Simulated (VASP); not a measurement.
Write the native input for VASP 6.6.1 that does the following.

| Quantity | Value |
| --- | --- |
| Task | single point |
| Functional | r2SCAN |
| Potentials or basis | VASP PAW PBE potentials, release 64 (Na_pv) |
| Cutoff | 550 eV |
| k mesh | 22 × 22 × 22 |
| Occupations | gaussian, width 0.1 eV |
| Spin | no spin polarisation |
| Dipole correction | no |
| Further INCAR settings | ALGO = Normal; EDIFF = 1e-06; NBANDS = 10 |

The system is Na.

```
Na
1.0
     0.00000    1.91213    1.91213
     1.91213    0.00000    1.91213
     1.91213    1.91213    0.00000
Na
1
Direct
  0.00000 0.00000 0.00000
```

This isn't the form of Na at room conditions, which is bcc.

The input as run:

POSCAR

```
Na
1.0
    0.0000000000      1.9121347876      1.9121347876
    1.9121347876      0.0000000000      1.9121347876
    1.9121347876      1.9121347876      0.0000000000
Na
1
Direct
    0.0000000000      0.0000000000      0.0000000000
```

INCAR.step1

```
ALGO     = Normal         # electronic algorithm
EDIFF    = 1E-5           # SCF threshold, eV
ENCUT    = 550            # plane-wave cutoff, eV
GGA      = PE             # functional
GGA_COMPAT= False        
ISMEAR   = 0              # smearing method
LASPH    = True           # aspherical terms in the spheres
LCHARG   = False          # write CHGCAR
LREAL    = False          # projectors in reciprocal space
LWAVE    = True           # write WAVECAR
NBANDS   = 10             # bands
NELM     = 120            # most SCF steps
PREC     = Accurate       # precision mode
SIGMA    = 0.1            # smearing width, eV
```

INCAR.step2

```
ALGO     = Normal         # electronic algorithm
EDIFF    = 1E-6           # SCF threshold, eV
ENCUT    = 550            # plane-wave cutoff, eV
GGA_COMPAT= False        
ISIF     = 2              # what is computed and relaxed
ISMEAR   = 0              # smearing method
ISTART   = 1            
LASPH    = True           # aspherical terms in the spheres
LCHARG   = True           # write CHGCAR
LELF     = True           # ELF
LMIXTAU  = True         
LREAL    = False          # projectors in reciprocal space
LVHAR    = True         
LWAVE    = False          # write WAVECAR
METAGGA  = R2SCAN         # meta-GGA
NBANDS   = 10             # bands
NELM     = 120            # most SCF steps
PREC     = Accurate       # precision mode
SIGMA    = 0.1            # smearing width, eV
```

KPOINTS

```
k-points
0
Gamma
  22 22 22
```

Potentials or basis: VASP PAW PBE potentials, release 64 (Na_pv).

Launch:

```bash
$ cat potpaw_PBE.64/Na_pv/POTCAR > POTCAR
$ cp INCAR.step1 INCAR
$ mpirun -np 1 vasp_std > vasp.out
$ cp INCAR.step2 INCAR
$ mpirun -np 1 vasp_std > vasp.out
```

Results of the run:

```
Pressure               : 47.9 GPa
Band gap on the k mesh : zero (an odd number of electrons rules out a gap without spin polarisation)
```

Caveat: the cell stands under pressure; the PAW data sets were made with another functional, which shifts forces and pressure a little.

It took 3.6 min on 1 thread of Intel(R) Xeon(R) Processor (Emerald Rapids) (shared host), peak memory 0.17 GiB.
